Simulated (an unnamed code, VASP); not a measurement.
**Two plane-wave programs on InP**

The input POSCAR:

```
InP
1.0
    0.0000000000      2.6330000793      2.6330000793
    2.6330000793      0.0000000000      2.6330000793
    2.6330000793      2.6330000793      0.0000000000
In P
1 1
Direct
    0.0000000000      0.0000000000      0.0000000000
    0.5000000000      0.5000000000      0.5000000000
```

INCAR.step1

```
ALGO = Normal
EDIFF = 1E-4
ENCUT = 520
GGA = PE
ISMEAR = 0
LASPH = True
LCHARG = False
LREAL = False
LWAVE = True
NBANDS = 16
NELM = 60
PREC = Accurate
SIGMA = 0.05
```

File INCAR.step2:

```
ALGO = Normal
EDIFF = 1E-7
ENCUT = 520
ISIF = 2
ISMEAR = 0
ISTART = 1
LASPH = True
LCHARG = False
LMIXTAU = True
LREAL = False
LWAVE = False
METAGGA = R2SCAN
NBANDS = 16
NELM = 60
PREC = Accurate
SIGMA = 0.05
```

File KPOINTS:

```
k-points
0
Gamma
  14 14 14
```

Input for the unnamed code:

```yaml
crystal:
  lattice:
    - [0.0, 2.6330000793, 2.6330000793]
    - [2.6330000793, 0.0, 2.6330000793]
    - [2.6330000793, 2.6330000793, 0.0]
  atoms:
    - { symbol: In, position: [0.0, 0.0, 0.0] }
    - { symbol: P, position: [0.5, 0.5, 0.5] }
basis:
  ecutwfc: 500
  ecutrho_ratio: 4
kpoints:
  mp_grid: { grid: [14, 14, 14] }
hamiltonian:
  xc: r2scan
scf:
  occupations: { method: gaussian, width: 0.05 }
output:
  forces: true
  stress: true
  eigenvalues: true
```

Alike in both runs: task single point; functional r2SCAN; k mesh 14 × 14 × 14; occupations gaussian, width 0.05 eV; no spin polarisation.

|  | VASP | unnamed code |
| --- | --- | --- |
| version | VASP 6.6.1 | unnamed code |
| potentials or method | VASP PAW PBE potentials, release 64 (In_d, P) | scalar-relativistic, plane waves, PAW |
| plane-wave cutoff (eV) | 520 | 500 |
| valence electrons in the cell | 18 | 18 |

|  | VASP | unnamed code | unnamed code less VASP |
| --- | --- | --- | --- |
| gap on the k mesh at the Fermi level (eV) | none | none | - |
| pressure (GPa) | 14.6 | 14.6 | -0.05 |

VASP's potentials were made for PBE, not for r2SCAN. A gap of «none» marks a metal or a gap that the smearing closes. The functional is the same, so the differences come from potentials, cutoffs and numerics.

Time and hardware:

|  | unnamed code | VASP |
| --- | --- | --- |
| wall time | 7.6 s | not given |
| run on | 1 thread | 1 core |
| processor | Intel Xeon at 2.7 GHz | Intel Xeon 6975P-C (Granite Rapids) |
| launch command | `dft run input.yaml --threads 1 --pin off --max-ram 2560MiB --backend cpu --events-out ev --progress --plain --runs-dir out` | `mpirun -np 1 vasp_std > vasp.out` |

Each run was timed once on a shared host, so it is rough. A time includes anything else that the run computed. The unnamed code was a development build. These times show the scale of the cost.
